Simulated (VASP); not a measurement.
# Zn2Pb3 (P-3m1) in VASP: notebook

Zn2Pb3 is run at these levels: PBE; tasks: single point.

Program: VASP 6.6.1. These are calculated values, not measurements. Logs are shortened: lines on timing, memory, paths and dates and some standing lists are left out, and cuts for length are marked.

## 1. The cell of the first run

The structure is trigonal, space group P-3m1 (No. 164). Conventional cell: a = 4.903 Å, b = 4.903 Å, c = 6.495 Å, α = 90.00°, β = 90.00°, γ = 120.00°. Within 3.9 Å of Zn (site symmetry 3m) lie 8 Pb at 2.99 to 3.44 Å and 3 Zn at 3.76 Å. Within 4.1 Å of Pb (site symmetry -3m) lie 6 Zn at 3.09 Å and 6 Pb at 3.59 Å. Pb (site symmetry 3m) has 5 Zn at 2.99 to 3.44 Å and 6 Pb at 3.51 to 3.59 Å within 3.9 Å.

The cell was generated, and may not be a known phase.

## 2. Single point, PBE

The input, INCAR:

```
SYSTEM = Zn2Pb3
PREC     = Accurate       ! precision mode
ENCUT    = 500            ! plane-wave cutoff, eV
EDIFF    = 1E-6           ! SCF threshold, eV
ISMEAR   = 0              ! smearing method
SIGMA    = 0.2            ! smearing width, eV
LREAL    = .FALSE.        ! projectors in reciprocal space
LASPH    = .TRUE.         ! aspherical terms in the spheres
NELM     = 120            ! most SCF steps
ALGO     = Normal         ! electronic algorithm
ISIF     = 2              ! what is computed and relaxed
LWAVE    = .FALSE.        ! write WAVECAR
LCHARG   = .FALSE.        ! write CHGCAR
GGA      = PE             ! functional
NBANDS   = 41             ! bands
GGA_COMPAT= .FALSE.
```

The input, KPOINTS:

```
Automatic mesh
0
G
  4 4 3
  0 0 0
```

The input, POSCAR:

```
Zn2Pb3
1.0
    4.9027116566      0.0000000030      0.0000000000
   -2.4513558309      4.2458728406      0.0000000000
    0.0000000000      0.0000000000      6.4949786365
Zn Pb
2 3
Direct
    0.3333333333      0.6666666667      0.1900864813
    0.6666666667      0.3333333333      0.8099135187
    0.0000000000      0.0000000000      0.0000000000
    0.3333333333      0.6666666667      0.6596899634
    0.6666666667      0.3333333333      0.3403100366
```

Potentials or basis: VASP PAW PBE potentials, release 64 (Zn, Pb_d).

The run is started by

```sh
cat potpaw_PBE.64/Zn/POTCAR potpaw_PBE.64/Pb_d/POTCAR > POTCAR
mpirun -np 1 vasp_std > vasp.out
```

OUTCAR:

```text
SYSTEM = Zn2Pb3
   PREC = Accurate
   ENCUT = 500
   EDIFF = 1E-6
   ISMEAR = 0
   LREAL = .FALSE.
   LASPH = .TRUE.
   NELM = 120
   ISIF = 2
   GGA = PE

 ion  position               nearest neighbor table
   1  0.333  0.667  0.190-   5 2.99   5 2.99   5 2.99   4 3.05   3 3.09   3 3.09   3 3.09   4 3.44

   2  0.667  0.333  0.810-   4 2.99   4 2.99   4 2.99   5 3.05   3 3.09   3 3.09   3 3.09   5 3.44

   3  0.000  0.000  0.000-   1 3.09   2 3.09   2 3.09   1 3.09   2 3.09   1 3.09   4 3.59   5 3.59
                             5 3.59   4 3.59   4 3.59   5 3.59
   4  0.333  0.667  0.660-   2 2.99   2 2.99   2 2.99   1 3.05   1 3.44   5 3.51   5 3.51   5 3.51
                             3 3.59   3 3.59   3 3.59
   5  0.667  0.333  0.340-   1 2.99   1 2.99   1 2.99   2 3.05   2 3.44   4 3.51   4 3.51   4 3.51
                             3 3.59   3 3.59   3 3.59

  LATTYP: Found a hexagonal cell.
 ALAT       =     4.9027116566
 C/A-ratio  =     1.3247727159

  Lattice vectors:

 A1 = (   4.9027116566,   0.0000000030,   0.0000000000)
 A2 = (  -2.4513558309,   4.2458728406,   0.0000000000)
 A3 = (   0.0000000000,   0.0000000000,   6.4949786365)

Analysis of symmetry for initial positions (statically):
=====================================================================
 Subroutine PRICEL returns:
 Original cell was already a primitive cell.

 Routine SETGRP: Setting up the symmetry group for a
 hexagonal supercell.

 Subroutine GETGRP returns: Found 12 space group operations
 (whereof 12 operations were pure point group operations)
 out of a pool of 24 trial point group operations.

The static configuration has the point symmetry D_3d.

Analysis of symmetry for dynamics (positions and initial velocities):
=====================================================================
 Subroutine PRICEL returns:
 Original cell was already a primitive cell.

 Routine SETGRP: Setting up the symmetry group for a
 hexagonal supercell.

 Subroutine GETGRP returns: Found 12 space group operations
 (whereof 12 operations were pure point group operations)
 out of a pool of 24 trial point group operations.

The dynamic configuration has the point symmetry D_3d.

 Subroutine INISYM returns: Found 12 space group operations
 (whereof 12 operations are pure point group operations),
 and found     1 'primitive' translations

----------------------------------------------------------------------------------------

                                     Primitive cell

  volume of cell :     135.2014

  direct lattice vectors                    reciprocal lattice vectors
     4.902711657  0.000000003  0.000000000     0.203968756  0.117761417  0.000000000
    -2.451355831  4.245872841  0.000000000    -0.000000000  0.235522833  0.000000000
     0.000000000  0.000000000  6.494978636     0.000000000  0.000000000  0.153965095

  length of vectors
     4.902711657  4.902711657  6.494978636     0.235522833  0.235522833  0.153965095

  position of ions in fractional coordinates (direct lattice)
     0.333333333  0.666666667  0.190086481
     0.666666667  0.333333333  0.809913519
     0.000000000  0.000000000  0.000000000
     0.333333333  0.666666667  0.659689963
     0.666666667  0.333333333  0.340310037

  ion indices of the primitive-cell ions
   primitive index   ion index
                 1           1
                 2           2
                 3           3
                 4           4
                 5           5

----------------------------------------------------------------------------------------

 KPOINTS: Automatic mesh

Automatic generation of k-mesh.
 Grid dimensions read from file:
 generate k-points for:    4    4    3

 Generating k-lattice:

  Cartesian coordinates                     Fractional coordinates (reciprocal lattice)
     0.050992189  0.029440354  0.000000000     0.250000000 -0.000000000  0.000000000
    -0.000000000  0.058880708  0.000000000    -0.000000000  0.250000000  0.000000000
     0.000000000  0.000000000  0.051321698     0.000000000  0.000000000  0.333333333

  Length of vectors
     0.058880708  0.058880708  0.051321698

  Shift w.r.t. Gamma in fractional coordinates (k-lattice)
     0.000000000  0.000000000  0.000000000

 Subroutine IBZKPT returns following result:
 ===========================================

 Found      9 irreducible k-points:

 Following reciprocal coordinates:
            Coordinates               Weight
  0.000000  0.000000  0.000000      1.000000
  0.250000 -0.000000  0.000000      6.000000
  0.500000 -0.000000  0.000000      3.000000
  0.250000  0.250000  0.000000      6.000000
  0.000000  0.000000  0.333333      2.000000
  0.250000 -0.000000  0.333333      6.000000
  0.000000  0.250000  0.333333      6.000000
  0.500000 -0.000000  0.333333      6.000000
  0.250000  0.250000  0.333333     12.000000
   k-points           NKPTS =      9   k-points in BZ     NKDIM =      9   number of bands    NBANDS=     41
   number of dos      NEDOS =    301   number of ions     NIONS =      5
   total plane-waves  NPLWV =  62208
   dimension x,y,z NGX =    36 NGY =   36 NGZ =   48
   dimension x,y,z NGXF=    72 NGYF=   72 NGZF=   96
   ions per type =               2   3
   NGX,Y,Z   is equivalent  to a cutoff of  12.21, 12.21, 12.29 a.u.
   NGXF,Y,Z  is equivalent  to a cutoff of  24.41, 24.41, 24.57 a.u.
 SYSTEM =  Zn2Pb3
   PREC   = accura    normal or accurate (medium, high low for compatibility)
   ISTART =      0    job   : 0-new  1-cont  2-samecut
   ICHARG =      2    charge: 1-file 2-atom 10-const
   ISPIN  =      1    spin polarized calculation?
   LNONCOLLINEAR =      F non collinear calculations
   LSORBIT =      F    spin-orbit coupling
   LASPH  =      T    aspherical Exc in radial PAW
   ENCUT  =  500.0 eV  36.75 Ry    6.06 a.u.   8.94  8.94 11.84*2*pi/ulx,y,z
   NELM   =    120;   NELMIN=  2; NELMDL= -5     # of ELM steps
   EDIFF  = 0.1E-05   stopping-criterion for ELM
   LREAL  =      F    real-space projection
   EDIFFG = 0.1E-04   stopping-criterion for IOM
   NSW    =      0    number of steps for IOM
   IBRION =     -1    ionic relax: 0-MD 1-quasi-New 2-CG
   NFREE  =      0    steps in history (QN), initial steepest desc. (CG)
   ISIF   =      2    stress and relaxation
   ISYM   =      2    0-nonsym 1-usesym 2-fastsym
   POTIM  = 0.5000    time-step for ionic-motion
   TEBEG  =    0.0;   TEEND  =   0.0 temperature during run
   PSTRESS=    0.0 pullay stress
   NELECT =      66.0000    total number of electrons
   NUPDOWN=      -1.0000    fix difference up-down
   EMIN   =  10.00;   EMAX   =-10.00  energy-range for DOS
   EFERMI =   0.00;   METHOD = LEGACY
   ISMEAR =     0;   SIGMA  =   0.20  broadening in eV -4-tet -1-fermi 0-gaus
   EFERMI_NEDOS =   21; number of points for ismear=-14 and -15
   IALGO  =     38    algorithm
   IMIX   =      4    mixing-type and parameters
     AMIX     =   0.40;   BMIX     =  1.00
     AMIX_MAG =   1.60;   BMIX_MAG =  1.00
  volume/ion in A,a.u.               =      27.04       182.48
  Fermi-wavevector in a.u.,A,eV,Ry     =   1.289028  2.435910 22.607359  1.661594
  Thomas-Fermi vector in A             =   2.420946
   LORBIT       =      0    0 simple, 1 ext, 2 COOP (PROOUT), +10 PAW based schemes
   GGA     = PE    functional components
   LHFCALC =     F    Hartree Fock is set to
   AEXX    =    0.0000 exact exchange contribution
   IVDW    =     0    specifies the selected vdW correction
   LEPSILON=     F    determine dielectric tensor
   LRPA    =     F    only Hartree local field effects (RPA)
 non-spin polarized calculation
 Gauss-broadening in eV      SIGMA  =   0.20
  energy-cutoff  :      500.00
  volume of cell :      135.20
 maximum number of plane-waves:      3461
 NGX is ok and might be reduce to    36

 number of electron      66.0000023 magnetization

 Free energy of the ion-electron system (eV)
  ---------------------------------------------------
  ext. energy  EPLUGINS =         0.00000000
  ---------------------------------------------------
  free energy    TOTEN  =       -12.32242091 eV

  energy without entropy =      -12.28700474  energy(sigma->0) =      -12.30471282

 E-fermi :   5.1613     XC(G=0):  -9.9212

 val. band max:        5.1024680469   @ k =   0.0000   0.0000   0.0000
 cond. band min:       5.2346773765   @ k =   0.0000   0.0000   0.3333
 fundamental gap:      0.1322093296
 Fermi energy:         5.1613379606

 k-point     1 :       0.0000    0.0000    0.0000
  band No.  band energies     occupation
      1     -11.9074      2.00000
      2     -11.9074      2.00000
      3     -11.8218      2.00000
      4     -11.8218      2.00000
      5     -11.8104      2.00000
      6     -11.7784      2.00000
[... 33 lines left out ...]
     40       9.2425      0.00000
     41       9.2425      0.00000

 k-point     2 :       0.2500   -0.0000    0.0000
  band No.  band energies     occupation
      1     -11.8839      2.00000
      2     -11.8531      2.00000
      3     -11.8419      2.00000
      4     -11.8127      2.00000
      5     -11.8047      2.00000
      6     -11.7580      2.00000
[... 33 lines left out ...]
     40       9.3885      0.00000
     41      10.2510      0.00000

 k-point     3 :       0.5000   -0.0000    0.0000
  band No.  band energies     occupation
      1     -11.8579      2.00000
      2     -11.8409      2.00000
      3     -11.8180      2.00000
      4     -11.7970      2.00000
      5     -11.7943      2.00000
      6     -11.7839      2.00000
[... 33 lines left out ...]
     40      11.6294      0.00000
     41      11.7542      0.00000

 k-point     4 :       0.2500    0.2500    0.0000
  band No.  band energies     occupation
      1     -11.8562      2.00000
      2     -11.8385      2.00000
      3     -11.8182      2.00000
      4     -11.8180      2.00000
      5     -11.7968      2.00000
      6     -11.7802      2.00000
[... 165 lines left out ...]
     40      10.0653      0.00000
     41      10.0807      0.00000

 k-point     8 :       0.5000   -0.0000    0.3333
  band No.  band energies     occupation
      1     -11.8861      2.00000
      2     -11.8407      2.00000
      3     -11.8106      2.00000
      4     -11.7970      2.00000
      5     -11.7831      2.00000
      6     -11.7569      2.00000
[... 33 lines left out ...]
     40      11.4052      0.00000
     41      11.5414      0.00000

 k-point     9 :       0.2500    0.2500    0.3333
  band No.  band energies     occupation
      1     -11.8571      2.00000
      2     -11.8460      2.00000
      3     -11.8255      2.00000
      4     -11.8098      2.00000
      5     -11.7885      2.00000
      6     -11.7577      2.00000
[... 33 lines left out ...]
     40       9.9582      0.00000
     41      10.8066      0.00000

------------------------ aborting loop because EDIFF is reached ----------------------------------------

  FORCE on cell =-STRESS in cart. coord.  units (eV):
  Direction    XX          YY          ZZ          XY          YZ          ZX
  --------------------------------------------------------------------------------------
  -------------------------------------------------------------------------------------
  Total        0.1338059      0.1338059     -0.0931101     -0.0000000     -0.0000000      0.0000000
  in kB        1.5856408      1.5856408     -1.1033834     -0.0000000     -0.0000000      0.0000000
  external PRESSURE =       0.6892994 kB  Pullay stress =       0.0000000 kB

 VOLUME and BASIS-vectors are now :
 -----------------------------------------------------------------------------
  energy-cutoff  :      500.00
  volume of cell :      135.20
      direct lattice vectors                 reciprocal lattice vectors
     4.902711657  0.000000003  0.000000000     0.203968756  0.117761417  0.000000000
    -2.451355831  4.245872841  0.000000000    -0.000000000  0.235522833  0.000000000
     0.000000000  0.000000000  6.494978636     0.000000000  0.000000000  0.153965095

 POSITION                                       TOTAL-FORCE (eV/Angst)
 -----------------------------------------------------------------------------------
     -0.00000      2.83058      1.23461         0.000000      0.000000      0.040416
      2.45136      1.41529      5.26037        -0.000000     -0.000000     -0.040416
      0.00000      0.00000      0.00000         0.000000      0.000000      0.000000
     -0.00000      2.83058      4.28467         0.000000     -0.000000      0.013549
      2.45136      1.41529      2.21031        -0.000000      0.000000     -0.013549
 -----------------------------------------------------------------------------------
    total drift:                               -0.000000      0.000000     -0.000000

  FREE ENERGIE OF THE ION-ELECTRON SYSTEM (eV)
  ---------------------------------------------------
  free  energy   TOTEN  =       -12.3224209085 eV

  energy  without entropy=      -12.2870047404  energy(sigma->0) =      -12.30471282
```

Wall time 44 s (1 thread of Intel Xeon 8481C, shared host); peak memory 0.24 GiB.

What came out:

```yaml
Free_energy: -12.3224 eV
Pressure: 0.1 GPa
Largest_force: 0.040 eV/Å
Band_gap_on_the_k_mesh: zero (bands 33 and 34 overlap by 1.44 eV)
```

Forces in eV/Å, atoms in the order of the input:
```
Zn   0.000  0.000  0.040
Zn   0.000  0.000 -0.040
Pb   0.000  0.000  0.000
Pb   0.000  0.000  0.014
Pb   0.000  0.000 -0.014
```

Stress tensor (GPa, compression positive):
```
 0.16  0.00  0.00
 0.00  0.16  0.00
 0.00  0.00 -0.11
```

Caveat: the k points lie up to 0.37 Å⁻¹ apart, too coarse for converged energies and pressures of a metal; spin-orbit coupling is left out, which moves the levels of the heavy elements.

## 3. Single point, PBE

This run uses another cell than the first one, of 31.57 Å³/atom.

The input, INCAR:

```
ALGO = Normal
EDIFF = 1E-6
ENCUT = 500
GGA = PE
GGA_COMPAT = False
ISIF = 2
ISMEAR = 0
LASPH = True
LCHARG = False
LREAL = False
LWAVE = False
NBANDS = 41
NELM = 120
PREC = Accurate
SIGMA = 0.2
```

The input, KPOINTS:

```
k-points
0
Gamma
  4 4 2
```

The input, POSCAR:

```
Zn2Pb3
1.0
    4.7963820413      0.0000000030      0.0000000000
   -2.3981910232      4.1537886925      0.0000000000
    0.0000000000      0.0000000000      7.9221768816
Zn Pb
2 3
Direct
    0.0000000000      0.0000000000      0.1513146552
    0.0000000000      0.0000000000      0.8486853448
    0.0000000000      0.0000000000      0.5000000000
    0.3333333333      0.6666666667      0.8015094028
    0.6666666667      0.3333333333      0.1984905972
```

Potentials or basis: VASP PAW PBE potentials, release 64 (Zn, Pb_d).

The run is started by

```sh
cat potpaw_PBE.64/Zn/POTCAR potpaw_PBE.64/Pb_d/POTCAR > POTCAR
mpirun -np 1 vasp_std > vasp.out
```

It took 62 s on 1 thread of Intel Xeon (Emerald Rapids), shared host; peak memory 0.27 GiB.

The run converged. Its results:

| Property | Result |
| --- | --- |
| Free energy | -11.4917 eV |
| Pressure | 0.0 GPa |
| Largest force | 0.037 eV/Å |
| Band gap on the k mesh | zero (bands 33 and 34 overlap by 1.55 eV) |

Forces in eV/Å, atoms in the order of the input:
```
Zn   0.000  0.000 -0.037
Zn   0.000  0.000  0.037
Pb   0.000  0.000  0.000
Pb   0.000  0.000  0.001
Pb   0.000  0.000 -0.001
```

Levels at points of the mesh, in eV from the Fermi level:
```tsv
k point	band 28	band 29	band 30	band 31	band 32	band 33	band 34	band 35	band 36	band 37
(0.00, 0.00, 0.00)	-6.93	-2.29	-1.14	-0.07	-0.07	0.86	0.86	1.51	1.78	2.66
(0.50, 0.00, 0.00)	-6.69	-4.59	-4.26	-1.62	-1.57	0.30	0.89	0.97	1.44	1.98
(0.00, 0.00, 0.50)	-5.91	-2.78	-1.28	0.33	0.33	0.43	0.43	0.77	2.29	2.44
(0.50, 0.00, 0.50)	-6.80	-5.28	-2.12	-1.33	-1.16	-0.79	-0.69	0.02	2.05	2.86
```

Caveat: the k points lie up to 0.40 Å⁻¹ apart, too coarse for converged energies and pressures of a metal; spin-orbit coupling is left out, which moves the levels of the heavy elements.

The gap in the log of VASP goes by the Fermi energy; the results here count the filled bands.